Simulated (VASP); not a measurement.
A run of VASP 6.6.1 is set up as follows.

Contents of INCAR:

```
SYSTEM = H3F
PREC = Accurate
ENCUT = 520
EDIFF = 1E-6
ISMEAR = -1
SIGMA = 0.02
LREAL = Auto
LASPH = .True.
NELM = 60
ALGO = Normal
ISIF = 2
LWAVE = .False.
LCHARG = .False.
GGA = PE
IVDW = 12
NBANDS = 48
```

File KPOINTS:

```
regular mesh
0
Gamma
  1 1 1
  0 0 0
```

POSCAR

```
H3F
1.0
    6.7474610000      0.0000000000      0.0000000000
    0.0000000000      6.7474610000      0.0000000000
    0.0000000000      0.0000000000      6.7474610000
F H
6 18
Direct
    0.6176100907      0.3763489704      0.4087167010
    0.8646956240      0.4214177748      0.6873400232
    0.4187056435      0.4906141732      0.9620359421
    0.7889634338      0.8915946309      0.4889987508
    0.1618534735      0.6175063479      0.7141649281
    0.1434613701      0.9658596026      0.3735330964
    0.6432641849      0.4449377329      0.2852035751
    0.7747062191      0.4190168717      0.5736528155
    0.3225509566      0.5343195018      0.8783155620
    0.9237400557      0.9137214724      0.4509992722
    0.0416897556      0.5420853859      0.7116602823
    0.2485231111      0.9102979624      0.4443152765
    0.7586260965      0.6601149677      0.1325535635
    0.7318901139      0.6613895212      0.0258764000
    0.1081888432      0.4376905624      0.3211133788
    0.1061584498      0.5247307098      0.2454849313
    0.2652553309      0.1300192769      0.7755806221
    0.1621795220      0.1522498611      0.7437612459
    0.6215967754      0.9849779050      0.8098157218
    0.5156458111      1.0136405383      0.8353660733
    0.9058814864      1.1931450956      0.1237354317
    0.8607682208      1.0969014864      0.1060398867
    0.4146300364      0.7007080145      0.4978613437
    0.4776611528      0.7828722537      0.4715255116
```

Potentials or basis: VASP PAW PBE potentials, release 64 (F, H).

Run with:

```sh
$ cat potpaw_PBE.64/F/POTCAR potpaw_PBE.64/H/POTCAR > POTCAR
$ mpirun -np 1 vasp_gam > vasp.out
```

(1) Estimate the dispersion energy per atom.

(2) Predict the pressure.

Results:

(1) -0.021 eV.

(2) 0.7 GPa.

Caveat: the k points lie up to 0.93 Å⁻¹ apart, too coarse for converged energies, forces and pressures; the atoms stand as in a frame of molecular dynamics.

Cost: the PBE+D3(BJ) single point behind this (24 atoms in its input) took 36 s on one MPI rank of Intel Xeon Platinum 8259CL (Skylake/Cascade Lake). The host was shared, so the time is rough.
